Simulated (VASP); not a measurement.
# MnO (R-3m) in VASP: single point with PBE

Aim: the single point of MnO with PBE.

Everything below comes from runs of VASP 6.6.1. Logs are shortened: lines on timing, memory, paths and dates and some standing lists are left out, and cuts for length are marked.

### 1 The cell of the first run

It takes space group R-3m (No. 166, trigonal). Conventional cell: a = 3.063 Å, b = 3.063 Å, c = 5.975 Å, α = 90.00°, β = 90.00°, γ = 120.00°. Within 2.7 Å of Mn (site symmetry -3m) lie 6 O at 2.03 Å and 6 Mn at 2.66 Å. Within 2.7 Å of O (site symmetry -3m) lie 6 Mn at 2.03 Å and 6 O at 2.66 Å.

### 2 Single point, PBE (8.09 Å³/atom)

Contents of INCAR:

```
SYSTEM = MnO
ALGO = Normal ; EDIFF = 1E-6
ENCUT = 700 ; GGA = PE
GGA_COMPAT = .False. ; ISIF = 2
ISMEAR = 0 ; LASPH = .True.
LCHARG = .True. ; LELF = .True.
LREAL = .False. ; LVHAR = .True.
LWAVE = .False. ; NBANDS = 18
NELM = 120 ; PREC = Accurate
SIGMA = 0.05
```

Contents of KPOINTS:

```
k-points
0
Gamma
  14 14 14
  0 0 0
```

Contents of POSCAR:

```
MnO
1.0
    1.5313550565      0.8841282555      1.9916084554
   -1.5313550565      0.8841282555      1.9916084554
    0.0000000000     -1.7682565069      1.9916084572
Mn O
1 1
Direct
    1.0000000000      0.0000000000      0.0000000000
    0.5000000000      0.5000000000      0.5000000000
```

Potentials or basis: VASP PAW PBE potentials, release 64 (Mn_sv, O).

On the command line:

```
$ cat potpaw_PBE.64/Mn_sv/POTCAR potpaw_PBE.64/O/POTCAR > POTCAR
$ mpirun -np 1 vasp_std > vasp.out
```

OUTCAR:

```text
SYSTEM = MnO
   EDIFF = 1E-6
   ENCUT = 700
   GGA = PE
   ISIF = 2
   ISMEAR = 0
   LASPH = .True.
   LREAL = .False.
   NELM = 120
   PREC = Accurate

 ion  position               nearest neighbor table
   1  0.000  0.000  0.000-   2 2.03   2 2.03   2 2.03   2 2.03   2 2.03   2 2.03
   2  0.500  0.500  0.500-   1 2.03   1 2.03   1 2.03   1 2.03   1 2.03   1 2.03

  LATTYP: Found a trigonal (rhomboedric) cell.
 ALAT       =     2.6633128470
 COS(alpha) =     0.3387930322

  Lattice vectors:

 A1 = (   1.5313550565,   0.8841282555,   1.9916084554)
 A2 = (  -1.5313550565,   0.8841282555,   1.9916084554)
 A3 = (   0.0000000000,  -1.7682565069,   1.9916084572)

Analysis of symmetry for initial positions (statically):
=====================================================================
 Subroutine PRICEL returns:
 Original cell was already a primitive cell.

 Routine SETGRP: Setting up the symmetry group for a
 trigonal (rhombohedral) supercell.

 Subroutine GETGRP returns: Found 12 space group operations
 (whereof 12 operations were pure point group operations)
 out of a pool of 12 trial point group operations.

The static configuration has the point symmetry D_3d.

Analysis of symmetry for dynamics (positions and initial velocities):
=====================================================================
 Subroutine PRICEL returns:
 Original cell was already a primitive cell.

 Routine SETGRP: Setting up the symmetry group for a
 trigonal (rhombohedral) supercell.

 Subroutine GETGRP returns: Found 12 space group operations
 (whereof 12 operations were pure point group operations)
 out of a pool of 12 trial point group operations.

The dynamic configuration has the point symmetry D_3d.

 Subroutine INISYM returns: Found 12 space group operations
 (whereof 12 operations are pure point group operations),
 and found     1 'primitive' translations

----------------------------------------------------------------------------------------

                                     Primitive cell

  volume of cell :      16.1788

  direct lattice vectors                    reciprocal lattice vectors
     1.531355057  0.884128255  1.991608455     0.326508211  0.188509604  0.167368908
    -1.531355057  0.884128255  1.991608455    -0.326508211  0.188509604  0.167368908
     0.000000000 -1.768256507  1.991608457     0.000000000 -0.377019207  0.167368909

  length of vectors
     2.663312847  2.663312847  2.663312847     0.412499496  0.412499496  0.412499496

  position of ions in fractional coordinates (direct lattice)
     0.000000000  0.000000000  0.000000000
     0.500000000  0.500000000  0.500000000

  ion indices of the primitive-cell ions
   primitive index   ion index
                 1           1
                 2           2

----------------------------------------------------------------------------------------

 KPOINTS: k-points

Automatic generation of k-mesh.
 Grid dimensions read from file:
 generate k-points for:   14   14   14

 Generating k-lattice:

  Cartesian coordinates                     Fractional coordinates (reciprocal lattice)
     0.023322015  0.013464972  0.011954922     0.071428571  0.000000000  0.000000000
    -0.023322015  0.013464972  0.011954922     0.000000000  0.071428571  0.000000000
     0.000000000 -0.026929943  0.011954922    -0.000000000 -0.000000000  0.071428571

  Length of vectors
     0.029464250  0.029464250  0.029464250

  Shift w.r.t. Gamma in fractional coordinates (k-lattice)
     0.000000000  0.000000000  0.000000000

 Subroutine IBZKPT returns following result:
 ===========================================

 Found    288 irreducible k-points:

 Following reciprocal coordinates:
            Coordinates               Weight
  0.000000  0.000000  0.000000      1.000000
  0.071429 -0.000000  0.000000      6.000000
  0.142857  0.000000  0.000000      6.000000
  0.214286  0.000000  0.000000      6.000000
  0.285714 -0.000000  0.000000      6.000000
  0.357143  0.000000  0.000000      6.000000
[... 16 lines left out ...]
  0.214286  0.142857  0.000000     12.000000
  0.285714  0.142857  0.000000     12.000000
 [... further k-points ...]
   k-points           NKPTS =    288   k-points in BZ     NKDIM =    288   number of bands    NBANDS=     18
   number of dos      NEDOS =    301   number of ions     NIONS =      2
   total plane-waves  NPLWV =  13824
   dimension x,y,z NGX =    24 NGY =   24 NGZ =   24
   dimension x,y,z NGXF=    48 NGYF=   48 NGZF=   48
   ions per type =               1   1
   NGX,Y,Z   is equivalent  to a cutoff of  14.98, 14.98, 14.98 a.u.
   NGXF,Y,Z  is equivalent  to a cutoff of  29.96, 29.96, 29.96 a.u.
 SYSTEM =  MnO
   PREC   = accura    normal or accurate (medium, high low for compatibility)
   ISTART =      0    job   : 0-new  1-cont  2-samecut
   ICHARG =      2    charge: 1-file 2-atom 10-const
   ISPIN  =      1    spin polarized calculation?
   LNONCOLLINEAR =      F non collinear calculations
   LSORBIT =      F    spin-orbit coupling
   LASPH  =      T    aspherical Exc in radial PAW
   ENCUT  =  700.0 eV  51.45 Ry    7.17 a.u.   5.75  5.75  5.75*2*pi/ulx,y,z
   NELM   =    120;   NELMIN=  2; NELMDL= -5     # of ELM steps
   EDIFF  = 0.1E-05   stopping-criterion for ELM
   LREAL  =      F    real-space projection
   EDIFFG = 0.1E-04   stopping-criterion for IOM
   NSW    =      0    number of steps for IOM
   IBRION =     -1    ionic relax: 0-MD 1-quasi-New 2-CG
   NFREE  =      0    steps in history (QN), initial steepest desc. (CG)
   ISIF   =      2    stress and relaxation
   ISYM   =      2    0-nonsym 1-usesym 2-fastsym
   POTIM  = 0.5000    time-step for ionic-motion
   TEBEG  =    0.0;   TEEND  =   0.0 temperature during run
   PSTRESS=    0.0 pullay stress
   NELECT =      21.0000    total number of electrons
   NUPDOWN=      -1.0000    fix difference up-down
   EMIN   =  10.00;   EMAX   =-10.00  energy-range for DOS
   EFERMI =   0.00;   METHOD = LEGACY
   ISMEAR =     0;   SIGMA  =   0.05  broadening in eV -4-tet -1-fermi 0-gaus
   EFERMI_NEDOS =   21; number of points for ismear=-14 and -15
   IALGO  =     38    algorithm
   IMIX   =      4    mixing-type and parameters
     AMIX     =   0.40;   BMIX     =  1.00
     AMIX_MAG =   1.60;   BMIX_MAG =  1.00
  volume/ion in A,a.u.               =       8.09        54.59
  Fermi-wavevector in a.u.,A,eV,Ry     =   1.785799  3.374670 43.390020  3.189077
  Thomas-Fermi vector in A             =   2.849510
   LORBIT       =      0    0 simple, 1 ext, 2 COOP (PROOUT), +10 PAW based schemes
   GGA     = PE    functional components
   LHFCALC =     F    Hartree Fock is set to
   AEXX    =    0.0000 exact exchange contribution
   IVDW    =     0    specifies the selected vdW correction
   LEPSILON=     F    determine dielectric tensor
   LRPA    =     F    only Hartree local field effects (RPA)
 non-spin polarized calculation
 Gauss-broadening in eV      SIGMA  =   0.05
  energy-cutoff  :      700.00
  volume of cell :       16.18
 maximum number of plane-waves:       698
   NGX = 11   NGY = 11   NGZ = 11

 number of electron      20.9999995 magnetization

 Free energy of the ion-electron system (eV)
  ---------------------------------------------------
  ext. energy  EPLUGINS =         0.00000000
  ---------------------------------------------------
  free energy    TOTEN  =       -15.07264599 eV

  energy without entropy =      -15.06886124  energy(sigma->0) =      -15.07075362

 E-fermi :  13.5300     XC(G=0): -13.9372

 val. band max:       13.5298947585   @ k =  -0.2857   0.5000   0.2143
 cond. band min:      13.5310685139   @ k =   0.3571   0.3571   0.1429
 fundamental gap:      0.0011737555
 Fermi energy:        13.5299727909

 k-point     1 :       0.0000    0.0000    0.0000
  band No.  band energies     occupation
      1     -66.1606      2.00000
      2     -34.9372      2.00000
      3     -34.9372      2.00000
      4     -34.6367      2.00000
      5      -9.2029      2.00000
      6       8.3546      2.00000
[... 10 lines left out ...]
     17      31.8239      0.00000
     18      38.5283      0.00000

 k-point     2 :       0.0714   -0.0000    0.0000
  band No.  band energies     occupation
      1     -66.1590      2.00000
      2     -34.9465      2.00000
      3     -34.9368      2.00000
      4     -34.6418      2.00000
      5      -9.1357      2.00000
      6       7.9722      2.00000
[... 10 lines left out ...]
     17      32.2902      0.00000
     18      37.7136      0.00000

 k-point     3 :       0.1429    0.0000    0.0000
  band No.  band energies     occupation
      1     -66.1546      2.00000
      2     -34.9737      2.00000
      3     -34.9356      2.00000
      4     -34.6547      2.00000
      5      -8.9426      2.00000
      6       7.0321      2.00000
[... 10 lines left out ...]
     17      33.2367      0.00000
     18      36.9621      0.00000

 k-point     4 :       0.2143    0.0000    0.0000
  band No.  band energies     occupation
      1     -66.1484      2.00000
      2     -35.0158      2.00000
      3     -34.9339      2.00000
      4     -34.6704      2.00000
      5      -8.6497      2.00000
      6       5.9048      2.00000
[... 10 lines left out ...]
     17      34.3414      0.00000
     18      35.9756      0.00000

 k-point     5 :       0.2857   -0.0000    0.0000
  band No.  band energies     occupation
      1     -66.1414      2.00000
      2     -35.0654      2.00000
      3     -34.9320      2.00000
      4     -34.6843      2.00000
      5      -8.3015      2.00000
      6       4.8223      2.00000
[... 10 lines left out ...]
     17      34.9225      0.00000
     18      35.4420      0.00000

 k-point     6 :       0.3571    0.0000    0.0000
  band No.  band energies     occupation
      1     -66.1351      2.00000
      2     -35.1121      2.00000
      3     -34.9303      2.00000
      4     -34.6947      2.00000
      5      -7.9621      2.00000
      6       3.9274      2.00000
[... 10 lines left out ...]
     17      34.0190      0.00000
     18      36.2012      0.00000

 k-point     7 :       0.4286    0.0000    0.0000
  band No.  band energies     occupation
      1     -66.1307      2.00000
      2     -35.1452      2.00000
      3     -34.9291      2.00000
      4     -34.7008      2.00000
      5      -7.7094      2.00000
      6       3.3322      2.00000
[... 10 lines left out ...]
     17      33.3860      0.00000
     18      36.5610      0.00000

 k-point     8 :       0.5000   -0.0000    0.0000
  band No.  band energies     occupation
      1     -66.1291      2.00000
      2     -35.1571      2.00000
      3     -34.9287      2.00000
      4     -34.7029      2.00000
      5      -7.6150      2.00000
      6       3.1224      2.00000
[... 10 lines left out ...]
     17      33.1614      0.00000
     18      36.6302      0.00000
[... 229 lines left out ...]
     17      34.1567      0.00000
     18      35.9742      0.00000

 k-point    20 :      -0.1429    0.0714   -0.0000
  band No.  band energies     occupation
      1     -66.1525      2.00000
      2     -34.9846      2.00000
      3     -34.9420      2.00000
      4     -34.6591      2.00000
      5      -8.8245      2.00000
      6       6.5948      2.00000
[... 10 lines left out ...]
     17      33.7468      0.00000
     18      36.2360      0.00000

 k-point    21 :      -0.0714    0.0714    0.0000
  band No.  band energies     occupation
      1     -66.1571      2.00000
      2     -34.9569      2.00000
      3     -34.9404      2.00000
      4     -34.6463      2.00000
      5      -9.0385      2.00000
      6       7.4579      2.00000
[... 10 lines left out ...]
     17      32.9853      0.00000
     18      36.8305      0.00000

 k-point    22 :       0.1429    0.1429    0.0000
  band No.  band energies     occupation
      1     -66.1503      2.00000
      2     -34.9625      2.00000
      3     -34.9573      2.00000
      4     -34.6771      2.00000
      5      -8.8309      2.00000
      6       6.6828      2.00000
[... 10 lines left out ...]
     17      32.3886      0.00000
     18      35.1879      0.00000

 k-point    23 :       0.2143    0.1429    0.0000
  band No.  band energies     occupation
      1     -66.1446      2.00000
      2     -34.9951      2.00000
      3     -34.9546      2.00000
      4     -34.6948      2.00000
      5      -8.6164      2.00000
      6       5.9886      2.00000
[... 10 lines left out ...]
     17      31.9972      0.00000
     18      34.7086      0.00000

 k-point    24 :       0.2857    0.1429    0.0000
  band No.  band energies     occupation
      1     -66.1380      2.00000
      2     -35.0406      2.00000
      3     -34.9510      2.00000
      4     -34.7096      2.00000
      5      -8.3337      2.00000
      6       5.1874      2.00000
[... 10 lines left out ...]
     17      32.2907      0.00000
     18      34.3012      0.00000

 [... further k-points ...]

------------------------ aborting loop because EDIFF is reached ----------------------------------------

  FORCE on cell =-STRESS in cart. coord.  units (eV):
  Direction    XX          YY          ZZ          XY          YZ          ZX
  --------------------------------------------------------------------------------------
  -------------------------------------------------------------------------------------
  Total        1.0151655      1.0151655      1.0264741     -0.0000000      0.0000000      0.0000000
  in kB      100.5312415    100.5312415    101.6511297     -0.0000000      0.0000000      0.0000000
  external PRESSURE =     100.9045376 kB  Pullay stress =       0.0000000 kB

 VOLUME and BASIS-vectors are now :
 -----------------------------------------------------------------------------
  energy-cutoff  :      700.00
  volume of cell :       16.18
      direct lattice vectors                 reciprocal lattice vectors
     1.531355057  0.884128255  1.991608455     0.326508211  0.188509604  0.167368908
    -1.531355057  0.884128255  1.991608455    -0.326508211  0.188509604  0.167368908
     0.000000000 -1.768256507  1.991608457     0.000000000 -0.377019207  0.167368909

 POSITION                                       TOTAL-FORCE (eV/Angst)
 -----------------------------------------------------------------------------------
      0.00000      0.00000      0.00000         0.000000      0.000000      0.000000
      0.00000      0.00000      2.98741        -0.000000     -0.000000     -0.000000
 -----------------------------------------------------------------------------------
    total drift:                               -0.000000     -0.000000     -0.000000

  FREE ENERGIE OF THE ION-ELECTRON SYSTEM (eV)
  ---------------------------------------------------
  free  energy   TOTEN  =       -15.0726459907 eV

  energy  without entropy=      -15.0688612414  energy(sigma->0) =      -15.07075362
```

Run time: 36 s. Hardware: 1 thread of Intel Xeon 6975P-C (Granite Rapids), shared host; peak memory 0.22 GiB.

What came out:

- Free energy: -15.0726 eV
- Pressure: 10.1 GPa
- Band gap on the k mesh: zero (an odd number of electrons rules out a gap without spin polarisation)

Stress tensor (GPa, compression positive):
```
10.05  0.00  0.00
 0.00 10.05  0.00
 0.00  0.00 10.17
```

Levels at points of the mesh, in eV from the Fermi level:
```tsv
k point	band 8	band 9	band 10	band 11	band 12	band 13
(0.00, 0.00, 0.00)	-4.12	-2.73	-2.73	-1.00	-0.79	-0.79
(0.50, 0.00, 0.00)	-6.07	-1.30	-0.95	0.88	2.00	2.58
(0.50, 0.50, 0.00)	-5.13	-3.80	-0.56	-0.05	0.36	0.62
(0.50, 0.50, 0.50)	-8.52	0.35	0.35	0.53	2.89	2.89
```

Caveat: the cell stands under pressure; an odd number of electrons without spin polarisation forces a metal; a magnetic or distorted state may lie lower; the run has no spin polarisation; semilocal functionals often make such compounds metallic where correlation or magnetic order opens a gap, which also shifts bond lengths. With open d or f shells a metallic result of PBE can be an artefact of self-interaction; +U or a hybrid may open a gap.
